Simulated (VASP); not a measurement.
A run of VASP 6.6.1:

INCAR

```
ALGO = Normal ; EDIFF = 1E-6
ENCUT = 520 ; GGA = PE
GGA_COMPAT = F ; ISIF = 2
ISMEAR = 0 ; LASPH = T
LCHARG = T ; LELF = T
LREAL = F ; LVHAR = T
LWAVE = F ; NBANDS = 87
NELM = 120 ; PREC = Accurate
SIGMA = 0.05
```

KPOINTS

```
k-points
0
Gamma
  1 1 7
```

The input POSCAR:

```
ZrO2
1.0
   14.1000000000      0.0000000000      0.0000000000
    0.0000000000     14.4000000000      0.0000000000
    0.0000000000      0.0000000000      5.1157964025
Zr O
6 12
Direct
    0.5907056100      0.5000000000      0.0000000000
    0.5907056100      0.3223681805      0.5000000000
    0.5907056100      0.6776318195      0.5000000000
    0.4092943900      0.5000000000      0.5000000000
    0.4092943900      0.3223681805      0.0000000000
    0.4092943900      0.6776318195      0.0000000000
    0.3185887801      0.4111840902      0.7500000000
    0.6814112199      0.4111840902      0.7500000000
    0.3185887801      0.5888159098      0.7500000000
    0.6814112199      0.5888159098      0.7500000000
    0.3185887801      0.5888159098      0.2500000000
    0.6814112199      0.5888159098      0.2500000000
    0.3185887801      0.4111840902      0.2500000000
    0.6814112199      0.4111840902      0.2500000000
    0.5000000000      0.4111840902      0.2500000000
    0.5000000000      0.5888159098      0.2500000000
    0.5000000000      0.5888159098      0.7500000000
    0.5000000000      0.4111840902      0.7500000000
```

Potentials or basis: VASP PAW PBE potentials, release 64 (Zr_sv, O).

The run is started by

```bash
$ cat potpaw_PBE.64/Zr_sv/POTCAR potpaw_PBE.64/O/POTCAR > POTCAR
$ mpirun -np 1 vasp_std > vasp.out
```

Hardware: 1 thread of Oxide Virtual Turin-like Processor, with other jobs on the host.

Question: Estimate the wall time of this run.

Answer: It took 22 min on 1 thread of Oxide Virtual Turin-like Processor (shared host), peak memory 0.94 GiB. Counts: scf iterations 28, k points 4.
